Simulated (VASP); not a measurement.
Wanted: the native input for a VASP 6.6.1 run.

```
Task                   : single point
Functional             : PBE
Potentials or basis    : VASP PAW PBE potentials, release 64 (Ba_sv, Cd, Se)
Cutoff                 : 500 eV
k mesh                 : 6 × 6 × 6
Occupations            : gaussian, width 0.02 eV
Spin                   : no spin polarisation
Dipole correction      : no
Further INCAR settings : ALGO = Normal; EDIFF = 1e-06; NBANDS = 45
```

The structure of BaCd3Se4 lies in POSCAR:

```
BaCd3Se4
1.0
    4.6086154635      0.0000000000      0.0000000000
    0.0000000000      2.2236873418     13.4813037849
    0.0000000000     -2.2236873418     13.4813037849
Ba Cd Se
1 3 4
Direct
    0.0000000000      0.7693883154      0.7693883154
    0.5000000000      0.4127772577      0.4127772577
    0.0000000000      0.0301893144      0.0301893144
    0.5000000000      0.6471968545      0.6471968545
    0.5000000000      0.9754943695      0.9754943695
    0.0000000000      0.5928684446      0.5928684446
    0.5000000000      0.2141182809      0.2141182809
    0.0000000000      0.3575879961      0.3575879961
```

These files were run (other wordings do the same):

INCAR

```
SYSTEM = BaCd3Se4
  ALGO = Normal
  EDIFF = 1E-6
  ENCUT = 500
  GGA = PE
  GGA_COMPAT = .FALSE.
  ISIF = 2
  ISMEAR = 0
  LASPH = .TRUE.
  LCHARG = .FALSE.
  LREAL = .FALSE.
  LWAVE = .FALSE.
  NBANDS = 45
  NELM = 120
  PREC = Accurate
  SIGMA = 0.02
```

KPOINTS

```
k-points
0
G
  6 6 6
  0 0 0
```

Potentials or basis: VASP PAW PBE potentials, release 64 (Ba_sv, Cd, Se).

Command:

```console
$ cat potpaw_PBE.64/Ba_sv/POTCAR potpaw_PBE.64/Cd/POTCAR potpaw_PBE.64/Se/POTCAR > POTCAR
$ mpirun -np 1 vasp_std > vasp.out
```

It gave:

```json
{
 "Pressure": "-2.9 GPa",
 "Largest force": "0.041 eV/Å",
 "Band gap on the k mesh": "0.49 eV"
}
```

Caveat: semilocal functionals underestimate gaps, and a narrow one can read as zero; spin-orbit coupling is left out, which moves the levels of the heavy elements.

Run time: 42 min on 1 thread of Intel Xeon 8259CL, with other jobs on the host, peak memory 1.1 GiB.
